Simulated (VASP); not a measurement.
# C in VASP: settings compared

The runs below take C through single point, with PBEsol, PBEsol+D4.

Program: VASP 6.6.1. These are calculated values, not measurements. Logs are shortened: lines on timing, memory, paths and dates and some standing lists are left out, and cuts for length are marked.

### 1 The cell of the first run

The cell holds a slab with vacuum, 2 atoms: a = 2.584 Å, b = 2.584 Å, c = 8.712 Å, α = 90.00°, β = 90.00°, γ = 120.00°.

### 2 Single point, PBEsol (strained)

The input, INCAR:

```
ALGO     = Normal         # electronic algorithm
EDIFF    = 1E-6           # SCF threshold, eV
ENCUT    = 600            # plane-wave cutoff, eV
GGA      = PS             # functional
GGA_COMPAT= False        
ISIF     = 2              # what is computed and relaxed
ISMEAR   = 0              # smearing method
LASPH    = True           # aspherical terms in the spheres
LCHARG   = False          # write CHGCAR
LREAL    = False          # projectors in reciprocal space
LWAVE    = False          # write WAVECAR
NBANDS   = 11             # bands
NELM     = 120            # most SCF steps
PREC     = Accurate       # precision mode
SIGMA    = 0.1            # smearing width, eV
```

The input, KPOINTS:

```
k-points
0
Gamma
  18 18 4
```

The input, POSCAR:

```
C
1.0
    2.5840138191      0.0000000000      0.0000000000
   -1.2920069096      2.2378216111      0.0000000000
    0.0000000000      0.0000000000      8.7117532241
C
2
Direct
    0.3333333300      0.6666666700      0.0000000000
    0.6666666700      0.3333333300      0.0000000000
```

Potentials or basis: VASP PAW PBE potentials, release 64 (C).

On the command line:

```
> cat potpaw_PBE.64/C/POTCAR > POTCAR
> mpirun -np 1 vasp_std > vasp.out
```

OUTCAR:

```text
EDIFF = 1E-6
   ENCUT = 600
   GGA = PS
   ISIF = 2
   ISMEAR = 0
   LASPH = True
   LREAL = False
   NELM = 120
   PREC = Accurate

 ion  position               nearest neighbor table
   1  0.333  0.667  0.000-   2 1.49   2 1.49   2 1.49
   2  0.667  0.333  0.000-   1 1.49   1 1.49   1 1.49

  LATTYP: Found a hexagonal cell.
 ALAT       =     2.5840138191
 C/A-ratio  =     3.3714034963

  Lattice vectors:

 A1 = (   2.5840138191,   0.0000000000,   0.0000000000)
 A2 = (  -1.2920069096,   2.2378216111,   0.0000000000)
 A3 = (   0.0000000000,   0.0000000000,   8.7117532241)

Analysis of symmetry for initial positions (statically):
=====================================================================
 Subroutine PRICEL returns:
 Original cell was already a primitive cell.

 Routine SETGRP: Setting up the symmetry group for a
 hexagonal supercell.

 Subroutine GETGRP returns: Found 24 space group operations
 (whereof 24 operations were pure point group operations)
 out of a pool of 24 trial point group operations.

The static configuration has the point symmetry D_6h.

Analysis of symmetry for dynamics (positions and initial velocities):
=====================================================================
 Subroutine PRICEL returns:
 Original cell was already a primitive cell.

 Routine SETGRP: Setting up the symmetry group for a
 hexagonal supercell.

 Subroutine GETGRP returns: Found 24 space group operations
 (whereof 24 operations were pure point group operations)
 out of a pool of 24 trial point group operations.

The dynamic configuration has the point symmetry D_6h.

 Subroutine INISYM returns: Found 24 space group operations
 (whereof 24 operations are pure point group operations),
 and found     1 'primitive' translations

----------------------------------------------------------------------------------------

                                     Primitive cell

  volume of cell :      50.3763

  direct lattice vectors                    reciprocal lattice vectors
     2.584013819  0.000000000  0.000000000     0.386994834  0.223431572  0.000000000
    -1.292006910  2.237821611  0.000000000     0.000000000  0.446863144  0.000000000
     0.000000000  0.000000000  8.711753224     0.000000000  0.000000000  0.114787457

  length of vectors
     2.584013819  2.584013819  8.711753224     0.446863144  0.446863144  0.114787457

  position of ions in fractional coordinates (direct lattice)
     0.333333330  0.666666670  0.000000000
     0.666666670  0.333333330  0.000000000

  ion indices of the primitive-cell ions
   primitive index   ion index
                 1           1
                 2           2

----------------------------------------------------------------------------------------

 KPOINTS: k-points

Automatic generation of k-mesh.
 Grid dimensions read from file:
 generate k-points for:   18   18    4

 Generating k-lattice:

  Cartesian coordinates                     Fractional coordinates (reciprocal lattice)
     0.021499713  0.012412865  0.000000000     0.055555556  0.000000000  0.000000000
     0.000000000  0.024825730  0.000000000     0.000000000  0.055555556  0.000000000
     0.000000000  0.000000000  0.028696864     0.000000000  0.000000000  0.250000000

  Length of vectors
     0.024825730  0.024825730  0.028696864

  Shift w.r.t. Gamma in fractional coordinates (k-lattice)
     0.000000000  0.000000000  0.000000000

 Subroutine IBZKPT returns following result:
 ===========================================

 Found    111 irreducible k-points:

 Following reciprocal coordinates:
            Coordinates               Weight
  0.000000  0.000000  0.000000      1.000000
  0.055556 -0.000000  0.000000      6.000000
  0.111111 -0.000000  0.000000      6.000000
  0.166667 -0.000000  0.000000      6.000000
  0.222222 -0.000000  0.000000      6.000000
  0.277778 -0.000000  0.000000      6.000000
[... 16 lines left out ...]
  0.333333  0.111111  0.000000     12.000000
  0.388889  0.111111  0.000000     12.000000
 [... further k-points ...]
   k-points           NKPTS =    111   k-points in BZ     NKDIM =    111   number of bands    NBANDS=     11
   number of dos      NEDOS =    301   number of ions     NIONS =      2
   total plane-waves  NPLWV =  40320
   dimension x,y,z NGX =    24 NGY =   24 NGZ =   70
   dimension x,y,z NGXF=    48 NGYF=   48 NGZF=  140
   ions per type =               2
   NGX,Y,Z   is equivalent  to a cutoff of  15.44, 15.44, 13.36 a.u.
   NGXF,Y,Z  is equivalent  to a cutoff of  30.88, 30.88, 26.72 a.u.
 SYSTEM =  unknown system
   PREC   = accura    normal or accurate (medium, high low for compatibility)
   ISTART =      0    job   : 0-new  1-cont  2-samecut
   ICHARG =      2    charge: 1-file 2-atom 10-const
   ISPIN  =      1    spin polarized calculation?
   LNONCOLLINEAR =      F non collinear calculations
   LSORBIT =      F    spin-orbit coupling
   LASPH  =      T    aspherical Exc in radial PAW
   ENCUT  =  600.0 eV  44.10 Ry    6.64 a.u.   5.16  5.16 17.40*2*pi/ulx,y,z
   NELM   =    120;   NELMIN=  2; NELMDL= -5     # of ELM steps
   EDIFF  = 0.1E-05   stopping-criterion for ELM
   LREAL  =      F    real-space projection
   EDIFFG = 0.1E-04   stopping-criterion for IOM
   NSW    =      0    number of steps for IOM
   IBRION =     -1    ionic relax: 0-MD 1-quasi-New 2-CG
   NFREE  =      0    steps in history (QN), initial steepest desc. (CG)
   ISIF   =      2    stress and relaxation
   ISYM   =      2    0-nonsym 1-usesym 2-fastsym
   POTIM  = 0.5000    time-step for ionic-motion
   TEBEG  =    0.0;   TEEND  =   0.0 temperature during run
   PSTRESS=    0.0 pullay stress
   NELECT =       8.0000    total number of electrons
   NUPDOWN=      -1.0000    fix difference up-down
   EMIN   =  10.00;   EMAX   =-10.00  energy-range for DOS
   EFERMI =   0.00;   METHOD = LEGACY
   ISMEAR =     0;   SIGMA  =   0.10  broadening in eV -4-tet -1-fermi 0-gaus
   EFERMI_NEDOS =   21; number of points for ismear=-14 and -15
   IALGO  =     38    algorithm
   IMIX   =      4    mixing-type and parameters
     AMIX     =   0.40;   BMIX     =  1.00
     AMIX_MAG =   1.60;   BMIX_MAG =  1.00
  volume/ion in A,a.u.               =      25.19       169.98
  Fermi-wavevector in a.u.,A,eV,Ry     =   0.886536  1.675309 10.693437  0.785945
  Thomas-Fermi vector in A             =   2.007715
   LORBIT       =      0    0 simple, 1 ext, 2 COOP (PROOUT), +10 PAW based schemes
   GGA     = PS    functional components
   LHFCALC =     F    Hartree Fock is set to
   AEXX    =    0.0000 exact exchange contribution
   IVDW    =     0    specifies the selected vdW correction
   LEPSILON=     F    determine dielectric tensor
   LRPA    =     F    only Hartree local field effects (RPA)
 non-spin polarized calculation
 Gauss-broadening in eV      SIGMA  =   0.10
  energy-cutoff  :      600.00
  volume of cell :       50.38
 maximum number of plane-waves:      1702
 NGX is ok and might be reduce to    24

 number of electron       8.0000000 magnetization

 Free energy of the ion-electron system (eV)
  ---------------------------------------------------
  ext. energy  EPLUGINS =         0.00000000
  ---------------------------------------------------
  free energy    TOTEN  =       -18.98161204 eV

  energy without entropy =      -18.98091551  energy(sigma->0) =      -18.98126377

 E-fermi :  -1.4111     XC(G=0):  -4.7738

 val. band max:       -1.4110663465   @ k =   0.3333   0.3333   0.5000
 cond. band min:      -1.4110281290   @ k =   0.3333   0.3333   0.0000
 fundamental gap:      0.0000382176
 Fermi energy:        -1.4110598593

 k-point     1 :       0.0000    0.0000    0.0000
  band No.  band energies     occupation
      1     -19.8018      2.00000
      2      -8.1583      2.00000
      3      -4.4495      2.00000
      4      -4.4495      2.00000
      5       2.1342      0.00000
      6       4.3846      0.00000
      7       5.8797      0.00000
      8       5.9936      0.00000
      9       5.9936      0.00000
     10       8.1833      0.00000
     11       8.4337      0.00000

 k-point     2 :       0.0556   -0.0000    0.0000
  band No.  band energies     occupation
      1     -19.7347      2.00000
      2      -8.0804      2.00000
      3      -4.7347      2.00000
      4      -4.5853      2.00000
      5       2.2247      0.00000
      6       4.4722      0.00000
      7       5.9434      0.00000
      8       6.0414      0.00000
      9       6.2684      0.00000
     10       8.2256      0.00000
     11       8.3375      0.00000

 k-point     3 :       0.1111   -0.0000    0.0000
  band No.  band energies     occupation
      1     -19.5339      2.00000
      2      -7.8478      2.00000
      3      -5.5123      2.00000
      4      -4.9475      2.00000
      5       2.4962      0.00000
      6       4.7340      0.00000
      7       5.9598      0.00000
      8       6.2560      0.00000
      9       7.0435      0.00000
     10       7.6305      0.00000
     11       8.8521      0.00000

 k-point     4 :       0.1667   -0.0000    0.0000
  band No.  band energies     occupation
      1     -19.2003      2.00000
      2      -7.4634      2.00000
      3      -6.6183      2.00000
      4      -5.4375      2.00000
      5       2.9483      0.00000
      6       5.1659      0.00000
      7       5.7910      0.00000
      8       6.6874      0.00000
      9       6.7229      0.00000
     10       8.2077      0.00000
     11       9.7125      0.00000

 k-point     5 :       0.2222   -0.0000    0.0000
  band No.  band energies     occupation
      1     -18.7362      2.00000
      2      -7.9024      2.00000
      3      -6.9335      2.00000
      4      -5.9609      2.00000
      5       3.5804      0.00000
      6       5.5021      0.00000
      7       5.5241      0.00000
      8       5.8542      0.00000
      9       7.3001      0.00000
     10       9.6414      0.00000
     11      10.7715      0.00000
[... 211 lines left out ...]
 k-point    21 :       0.2222    0.1111    0.0000
  band No.  band energies     occupation
      1     -17.9494      2.00000
      2      -9.2806      2.00000
      3      -7.1914      2.00000
      4      -6.0479      2.00000
      5       4.0106      0.00000
      6       4.6622      0.00000
      7       6.3782      0.00000
      8       6.7894      0.00000
      9       8.3474      0.00000
     10       9.4770      0.00000
     11      13.5174      0.00000

 k-point    22 :       0.2778    0.1111    0.0000
  band No.  band energies     occupation
      1     -17.2402      2.00000
      2     -10.5531      2.00000
      3      -7.6554      2.00000
      4      -5.2749      2.00000
      5       2.7699      0.00000
      6       5.6452      0.00000
      7       6.1416      0.00000
      8       7.6961      0.00000
      9       9.2986      0.00000
     10      10.7777      0.00000
     11      13.2264      0.00000

 k-point    23 :       0.3333    0.1111    0.0000
  band No.  band energies     occupation
      1     -16.4243      2.00000
      2     -11.8071      2.00000
      3      -7.9924      2.00000
      4      -4.4347      2.00000
      5       1.5595      0.00000
      6       5.9351      0.00000
      7       6.8161      0.00000
      8       8.7151      0.00000
      9      10.4033      0.00000
     10      11.7098      0.00000
     11      12.7525      0.00000

 k-point    24 :       0.3889    0.1111    0.0000
  band No.  band energies     occupation
      1     -15.5459      2.00000
      2     -12.9610      2.00000
      3      -8.1967      2.00000
      4      -3.6509      2.00000
      5       0.5386      0.00000
      6       5.8126      0.00000
      7       8.1361      0.00000
      8       9.7495      0.00000
      9      11.0526      0.00000
     10      11.6577      0.00000
     11      12.2064      0.00000

 [... further k-points ...]
[... 5 lines left out ...]
  --------------------------------------------------------------------------------------
  -------------------------------------------------------------------------------------
  Total       -6.0615308     -6.0615308     -0.0308205      0.0000000     -0.0000000      0.0000000
  in kB     -192.7822478   -192.7822478     -0.9802205      0.0000000     -0.0000000      0.0000000
  external PRESSURE =    -128.8482387 kB  Pullay stress =       0.0000000 kB

 VOLUME and BASIS-vectors are now :
 -----------------------------------------------------------------------------
  energy-cutoff  :      600.00
  volume of cell :       50.38
      direct lattice vectors                 reciprocal lattice vectors
     2.584013819  0.000000000  0.000000000     0.386994834  0.223431572  0.000000000
    -1.292006910  2.237821611  0.000000000     0.000000000  0.446863144  0.000000000
     0.000000000  0.000000000  8.711753224     0.000000000  0.000000000  0.114787457

 POSITION                                       TOTAL-FORCE (eV/Angst)
 -----------------------------------------------------------------------------------
     -0.00000      1.49188      0.00000         0.000000     -0.000000      0.000000
      1.29201      0.74594      0.00000        -0.000000      0.000000      0.000000
 -----------------------------------------------------------------------------------
    total drift:                                0.000000      0.000000      0.000000

  FREE ENERGIE OF THE ION-ELECTRON SYSTEM (eV)
  ---------------------------------------------------
  free  energy   TOTEN  =       -18.9816120356 eV

  energy  without entropy=      -18.9809155052  energy(sigma->0) =      -18.98126377
```

Run time: 94 s. Hardware: 1 thread of Intel Xeon 8259CL, shared host; peak memory 0.21 GiB.

Results:

- Free energy: -18.9816 eV
- Band gap on the k mesh: zero (filled and empty bands touch)

Levels at points of the mesh, in eV from the Fermi level:
```
           k point  band 1  band 2  band 3  band 4  band 5  band 6  band 7  band 8  band 9
(0.00, 0.00, 0.00)  -18.39   -6.75   -3.04   -3.04    3.55    5.80    7.29    7.40    7.40
(0.50, 0.00, 0.00)  -13.72  -12.38   -6.02   -2.10    1.58    6.02   10.70   10.84   12.14
(0.00, 0.00, 0.50)  -18.39   -6.75   -3.04   -3.04    4.24    4.31    7.40    7.40    9.22
(0.50, 0.00, 0.50)  -13.72  -12.38   -6.02   -2.10    1.58    6.02   11.19   11.37   11.37
```

Caveat: the cell differs from its parent crystal (strained); there is no dipole correction, which matters where the two faces differ; the PAW data sets were made with another functional, which shifts forces and pressure a little.

(Part 1 of 2 ends here.)
